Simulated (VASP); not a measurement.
# PbS (P1) in VASP: single point with PBE+D3(BJ)

Aim: the single point of PbS with PBE+D3(BJ).

Everything below comes from runs of VASP 6.6.1. Logs are shortened: lines on timing, memory, paths and dates and some standing lists are left out, and cuts for length are marked.

**1. The cell of the first run**

The typed cell holds 16 atoms: a = 7.564 Å, b = 7.564 Å, c = 8.705 Å, α = 90.00°, β = 90.00°, γ = 109.47°.

**2. Single point, PBE+D3(BJ)**

Input file INCAR:

```
PREC = Accurate
ENCUT = 520
EDIFF = 1E-7
ISMEAR = -1
SIGMA = 0.2241
LREAL = Auto
LASPH = True
NELM = 60
ALGO = Normal
ISIF = 2
LWAVE = False
LCHARG = True
GGA = PE
IVDW = 12
LELF = True
LVHAR = True
NBANDS = 94
```

Input file KPOINTS:

```
Automatic mesh
0
Gamma
  2 2 2
  0.5 0.5 0.5
```

Input file POSCAR:

```
PbS
1.0
    0.0000000000      4.3670684196     -6.1756104229
    0.0000000000      4.3670684196      6.1756104229
    8.7054184037      0.0000000000      0.0000000000
Pb S
8 8
Direct
    1.0314839637      0.7946506955      0.1371710060
    0.4767063649      0.2239279522      0.1273567735
   -0.0130351056      0.6996652914      0.5754178338
    0.4869761009      0.2257230604      0.6488012107
    0.0597566104      0.2570870630      0.8942546629
    0.5201356939      0.7133970751      0.9094406073
    0.9746033204      0.3107424679      0.3623751156
    0.5020992162      0.7257441526      0.3524091385
    0.7379456149      0.4586305542      0.9277009588
    0.1604090804     -0.0323036911      0.8420937007
    0.6768755173      0.4680976133      0.3713256331
    0.1795823364      0.9968338555      0.4226903096
    0.2040217028      0.4632772080      0.1262189764
    0.7570744587      0.9859648685      0.1577395751
    0.2695506042      0.4661685766      0.6476009238
    0.7332833851      0.0060198934      0.6954139042
```

Potentials or basis: VASP PAW PBE potentials, release 64 (Pb_d, S).

Run with:

```console
$ cat potpaw_PBE.64/Pb_d/POTCAR potpaw_PBE.64/S/POTCAR > POTCAR
$ mpirun -np 1 vasp_std > vasp.out
```

OUTCAR:

```text
PREC = Accurate
   ENCUT = 520
   EDIFF = 1E-7
   ISMEAR = -1
   LREAL = Auto
   LASPH = True
   NELM = 60
   ISIF = 2
   GGA = PE
   IVDW = 12
 IVDW          = 12

 ion  position               nearest neighbor table
   1  0.031  0.795  0.137-  10 2.90  14 2.90  12 2.94  13 3.19   9 3.31   2 3.82   3 3.88   5 4.03
                             7 4.05
   2  0.477  0.224  0.127-   9 2.78  11 2.89  13 3.17  14 3.22   1 3.82   5 3.83   6 4.07
   3  0.987  0.700  0.575-  12 2.60  11 3.00  10 3.07  15 3.26   7 3.45   1 3.88
   4  0.487  0.226  0.649-  15 2.83  16 2.91  11 3.08  10 3.09  12 3.10   9 3.22   5 3.95
   5  0.060  0.257  0.894-  13 2.56  10 2.59  15 2.82  16 3.09   9 3.29  14 3.40   2 3.83   4 3.95
                             6 4.01   1 4.03
   6  0.520  0.713  0.909-   9 2.93  16 2.93  14 3.11  13 3.14  15 3.15   8 3.86   5 4.01   2 4.07

   7  0.975  0.311  0.362-  13 2.69  11 2.88  14 3.04  12 3.28  15 3.28   3 3.45   1 4.05
   8  0.502  0.726  0.352-  11 2.70  14 2.82  13 3.15  15 3.35   6 3.86
   9  0.738  0.459  0.928-   2 2.78   6 2.93   4 3.22   5 3.29   1 3.31
  10  0.160  0.968  0.842-   5 2.59   1 2.90   3 3.07   4 3.09
  11  0.677  0.468  0.371-   8 2.70   7 2.88   2 2.89   3 3.00   4 3.08
  12  0.180  0.997  0.423-   3 2.60   1 2.94   4 3.10   7 3.28
  13  0.204  0.463  0.126-   5 2.56   7 2.69   6 3.14   8 3.15   2 3.17   1 3.19
  14  0.757  0.986  0.158-   8 2.82   1 2.90   7 3.04   6 3.11   2 3.22   5 3.40
  15  0.270  0.466  0.648-   5 2.82   4 2.83   6 3.15   3 3.26   7 3.28   8 3.35
  16  0.733  0.006  0.695-   4 2.91   6 2.93   5 3.09

  LATTYP: Found a base centered orthorhombic cell.
 ALAT       =     8.7341368392
 B/A-ratio  =     1.4141318224
 C/A-ratio  =     0.9967119320

  Lattice vectors:

 A1 = (   0.0000000000,   4.3670684196,  -6.1756104229)
 A2 = (   0.0000000000,   4.3670684196,   6.1756104229)
 A3 = (   8.7054184037,   0.0000000000,   0.0000000000)

Analysis of symmetry for initial positions (statically):
=====================================================================
 Subroutine PRICEL returns:
 Original cell was already a primitive cell.

 Routine SETGRP: Setting up the symmetry group for a
 base centered orthorhombic supercell.

 Subroutine GETGRP returns: Found  1 space group operations
 (whereof  1 operations were pure point group operations)
 out of a pool of  8 trial point group operations.

The static configuration has the point symmetry C_1 .

Analysis of symmetry for dynamics (positions and initial velocities):
=====================================================================
 Subroutine PRICEL returns:
 Original cell was already a primitive cell.

 Routine SETGRP: Setting up the symmetry group for a
 base centered orthorhombic supercell.

 Subroutine GETGRP returns: Found  1 space group operations
 (whereof  1 operations were pure point group operations)
 out of a pool of  8 trial point group operations.

The dynamic configuration has the point symmetry C_1 .

 Subroutine INISYM returns: Found  1 space group operations
 (whereof  1 operations are pure point group operations),
 and found     1 'primitive' translations

----------------------------------------------------------------------------------------

                                     Primitive cell

  volume of cell :     469.5583

  direct lattice vectors                    reciprocal lattice vectors
     0.000000000  4.367068420 -6.175610423     0.000000000  0.114493283 -0.080963656
     0.000000000  4.367068420  6.175610423     0.000000000  0.114493283  0.080963656
     8.705418404  0.000000000  0.000000000     0.114870987  0.000000000  0.000000000

  length of vectors
     7.563692926  7.563692926  8.705418404     0.140227763  0.140227763  0.114870987

  position of ions in fractional coordinates (direct lattice)
     0.031483964  0.794650696  0.137171006
     0.476706365  0.223927952  0.127356773
     0.986964894  0.699665291  0.575417834
     0.486976101  0.225723060  0.648801211
     0.059756610  0.257087063  0.894254663
     0.520135694  0.713397075  0.909440607
[... 8 lines left out ...]
     0.269550604  0.466168577  0.647600924
     0.733283385  0.006019893  0.695413904

  ion indices of the primitive-cell ions
   primitive index   ion index
                 1           1
                 2           2
                 3           3
                 4           4
                 5           5
                 6           6
[... 8 lines left out ...]
                15          15
                16          16

----------------------------------------------------------------------------------------

 KPOINTS: Automatic mesh

Automatic generation of k-mesh.
 Grid dimensions read from file:
 generate k-points for:    2    2    2

 Generating k-lattice:

  Cartesian coordinates                     Fractional coordinates (reciprocal lattice)
     0.000000000  0.057246641 -0.040481828     0.500000000  0.000000000  0.000000000
     0.000000000  0.057246641  0.040481828     0.000000000  0.500000000  0.000000000
     0.057435493  0.000000000  0.000000000     0.000000000  0.000000000  0.500000000

  Length of vectors
     0.070113881  0.070113881  0.057435493

  Shift w.r.t. Gamma in fractional coordinates (k-lattice)
     0.500000000  0.500000000  0.500000000

 Subroutine IBZKPT returns following result:
 ===========================================

 Found      4 irreducible k-points:

 Following reciprocal coordinates:
            Coordinates               Weight
  0.250000  0.250000  0.250000      2.000000
 -0.250000 -0.250000  0.250000      2.000000
 -0.250000  0.250000  0.250000      2.000000
  0.250000 -0.250000  0.250000      2.000000
   k-points           NKPTS =      4   k-points in BZ     NKDIM =      4   number of bands    NBANDS=     94
   number of dos      NEDOS =    301   number of ions     NIONS =     16
   total plane-waves  NPLWV = 219520
   dimension x,y,z NGX =    56 NGY =   56 NGZ =   70
   dimension x,y,z NGXF=   112 NGYF=  112 NGZF=  140
   ions per type =               8   8
   NGX,Y,Z   is equivalent  to a cutoff of  12.31, 12.31, 13.37 a.u.
   NGXF,Y,Z  is equivalent  to a cutoff of  24.62, 24.62, 26.74 a.u.
 SYSTEM =  unknown system
   PREC   = accura    normal or accurate (medium, high low for compatibility)
   ISTART =      0    job   : 0-new  1-cont  2-samecut
   ICHARG =      2    charge: 1-file 2-atom 10-const
   ISPIN  =      1    spin polarized calculation?
   LNONCOLLINEAR =      F non collinear calculations
   LSORBIT =      F    spin-orbit coupling
   LASPH  =      T    aspherical Exc in radial PAW
   ENCUT  =  520.0 eV  38.22 Ry    6.18 a.u.  14.06 14.06 16.19*2*pi/ulx,y,z
   NELM   =     60;   NELMIN=  2; NELMDL= -5     # of ELM steps
   EDIFF  = 0.1E-06   stopping-criterion for ELM
   LREAL  =      T    real-space projection
   EDIFFG = 0.1E-05   stopping-criterion for IOM
   NSW    =      0    number of steps for IOM
   IBRION =     -1    ionic relax: 0-MD 1-quasi-New 2-CG
   NFREE  =      0    steps in history (QN), initial steepest desc. (CG)
   ISIF   =      2    stress and relaxation
   ISYM   =      2    0-nonsym 1-usesym 2-fastsym
   POTIM  = 0.5000    time-step for ionic-motion
   TEBEG  =    0.0;   TEEND  =   0.0 temperature during run
   PSTRESS=    0.0 pullay stress
   NELECT =     160.0000    total number of electrons
   NUPDOWN=      -1.0000    fix difference up-down
   EMIN   =  10.00;   EMAX   =-10.00  energy-range for DOS
   EFERMI =   0.00;   METHOD = LEGACY
   ISMEAR =    -1;   SIGMA  =   0.22  broadening in eV -4-tet -1-fermi 0-gaus
   EFERMI_NEDOS =   21; number of points for ismear=-14 and -15
   IALGO  =     38    algorithm
   IMIX   =      4    mixing-type and parameters
     AMIX     =   0.40;   BMIX     =  1.00
     AMIX_MAG =   1.60;   BMIX_MAG =  1.00
  volume/ion in A,a.u.               =      29.35       198.05
  Fermi-wavevector in a.u.,A,eV,Ry     =   1.143453  2.160813 17.789410  1.307485
  Thomas-Fermi vector in A             =   2.280148
   LORBIT       =      0    0 simple, 1 ext, 2 COOP (PROOUT), +10 PAW based schemes
   GGA     = PE    functional components
   LHFCALC =     F    Hartree Fock is set to
   AEXX    =    0.0000 exact exchange contribution
   IVDW    =    12    specifies the selected vdW correction
   LEPSILON=     F    determine dielectric tensor
   LRPA    =     F    only Hartree local field effects (RPA)
 non-spin polarized calculation
  energy-cutoff  :      520.00
  volume of cell :      469.56
 maximum number of plane-waves:     12642
   NGX = 29   NGY = 29   NGZ = 33

 number of electron     160.0000000 magnetization

 Free energy of the ion-electron system (eV)
  ---------------------------------------------------
  ext. energy  EPLUGINS =         0.00000000
  ---------------------------------------------------
  free energy    TOTEN  =       -66.96653646 eV

  energy without entropy =      -66.57072661  energy(sigma->0) =      -66.76863154

 E-fermi :   4.7643     XC(G=0):  -9.1041

 val. band max:        4.1814174981   @ k =  -0.2500  -0.2500   0.2500
 cond. band min:       5.2996938557   @ k =   0.2500  -0.2500   0.2500
 fundamental gap:      1.1182763577
 Fermi energy:         4.7643201699

 k-point     1 :       0.2500    0.2500    0.2500
  band No.  band energies     occupation
      1     -12.6335      2.00000
      2     -12.6095      2.00000
      3     -12.6014      2.00000
      4     -12.5737      2.00000
      5     -12.5558      2.00000
      6     -12.5476      2.00000
[... 84 lines left out ...]
     91       7.3845      0.00002
     92       7.6017      0.00001

 k-point     2 :      -0.2500   -0.2500    0.2500
  band No.  band energies     occupation
      1     -12.6337      2.00000
      2     -12.6095      2.00000
      3     -12.6008      2.00000
      4     -12.5736      2.00000
      5     -12.5563      2.00000
      6     -12.5476      2.00000
[... 84 lines left out ...]
     91       7.4759      0.00001
     92       7.6191      0.00001

 k-point     3 :      -0.2500    0.2500    0.2500
  band No.  band energies     occupation
      1     -12.6342      2.00000
      2     -12.6093      2.00000
      3     -12.6036      2.00000
      4     -12.5718      2.00000
      5     -12.5570      2.00000
      6     -12.5540      2.00000
[... 84 lines left out ...]
     91       7.4825      0.00001
     92       7.6492      0.00001

 k-point     4 :       0.2500   -0.2500    0.2500
  band No.  band energies     occupation
      1     -12.6343      2.00000
      2     -12.6095      2.00000
      3     -12.6028      2.00000
      4     -12.5721      2.00000
      5     -12.5571      2.00000
      6     -12.5541      2.00000
[... 84 lines left out ...]
     91       7.4518      0.00001
     92       7.6587      0.00000
 [bands above 92 left out]

------------------------ aborting loop because EDIFF is reached ----------------------------------------

 Edisp (eV)   -5.05468

 E8    (eV) :    -2.2889

  FORCE on cell =-STRESS in cart. coord.  units (eV):
  Direction    XX          YY          ZZ          XY          YZ          ZX
  --------------------------------------------------------------------------------------
  -------------------------------------------------------------------------------------
  Total      -3.34650    -5.64044    -1.93243     0.30518     0.00709     1.13951
  in kB     -11.41857   -19.24570    -6.59363     1.04129     0.02419     3.88811
  external pressure =      -12.42 kB  Pullay stress =        0.00 kB

 VOLUME and BASIS-vectors are now :
 -----------------------------------------------------------------------------
  energy-cutoff  :      520.00
  volume of cell :      469.56
      direct lattice vectors                 reciprocal lattice vectors
     0.000000000  4.367068420 -6.175610423     0.000000000  0.114493283 -0.080963656
     0.000000000  4.367068420  6.175610423     0.000000000  0.114493283  0.080963656
     8.705418404  0.000000000  0.000000000     0.114870987  0.000000000  0.000000000

 POSITION                                       TOTAL-FORCE (eV/Angst)
 -----------------------------------------------------------------------------------
      1.19413      3.60779      4.71302        -0.519950     -0.441134      0.228139
      1.10869      3.05972     -1.56106        -0.145664      0.537868     -0.384169
      5.00925      7.36563     -1.77425         1.325974      0.372483      0.400629
      5.64809      3.11241     -1.61340         0.082181     -0.214752     -0.446117
      7.78486      1.38368      1.21864        -1.830026     -1.596088      1.387073
      7.91706      5.38692      1.19351        -1.042185      0.669997      0.039004
[... 8 lines left out ...]
      5.63764      3.21294      1.21424        -0.058073      0.257977      0.703863
      6.05387      3.22859     -4.49130        -0.320334     -0.489551     -0.208611
 -----------------------------------------------------------------------------------
    total drift:                                0.001217      0.007101     -0.002507

  FREE ENERGIE OF THE ION-ELECTRON SYSTEM (eV)
  ---------------------------------------------------
  free  energy   TOTEN  =       -72.0212120437 eV

  energy  without entropy=      -71.6254021921  energy(sigma->0) =      -71.82330712
```

Run time: 5.8 min. Hardware: 1 thread of AMD EPYC 7R43 (Zen 3), shared host; peak memory 0.48 GiB.

What came out:

```
Free energy                : -72.0212 eV
Pressure                   : -1.2 GPa
Largest force              : 2.797 eV/Å
Band gap on the k mesh     : 1.12 eV (least direct gap 1.17 eV)
Dispersion energy per atom : -0.316 eV
```

Forces on the atoms (eV/Å):
```
Pb  -0.520 -0.441  0.228
Pb  -0.146  0.538 -0.384
Pb   1.326  0.372  0.401
Pb   0.082 -0.215 -0.446
Pb  -1.830 -1.596  1.387
Pb  -1.042  0.670  0.039
Pb   0.434 -0.823 -1.156
Pb   0.667  0.074  0.459
S   -0.054 -0.235  0.597
S    0.599  0.067 -1.475
S   -0.173 -0.075 -0.142
S   -0.628  0.419 -0.196
S    1.484  1.442  0.068
S    0.178  0.034  0.125
S   -0.058  0.258  0.704
S   -0.320 -0.490 -0.209
```

Levels at points of the mesh, in eV from the valence-band top:
| k point | band 77 | band 78 | band 79 | band 80 | band 81 | band 82 | band 83 | band 84 |
| --- | --- | --- | --- | --- | --- | --- | --- | --- |
| (0.25, 0.25, 0.25) | -0.57 | -0.44 | -0.15 | -0.05 | 1.14 | 1.46 | 1.76 | 1.93 |

Caveat: the atoms stand as in a frame of molecular dynamics; spin-orbit coupling is left out, which moves the levels of the heavy elements; a shifted mesh leaves out Γ, where band edges can lie; forces of over 1 eV/Å act on the atoms, so gaps and moduli don't describe the material at rest. A k mesh can miss the band edges.
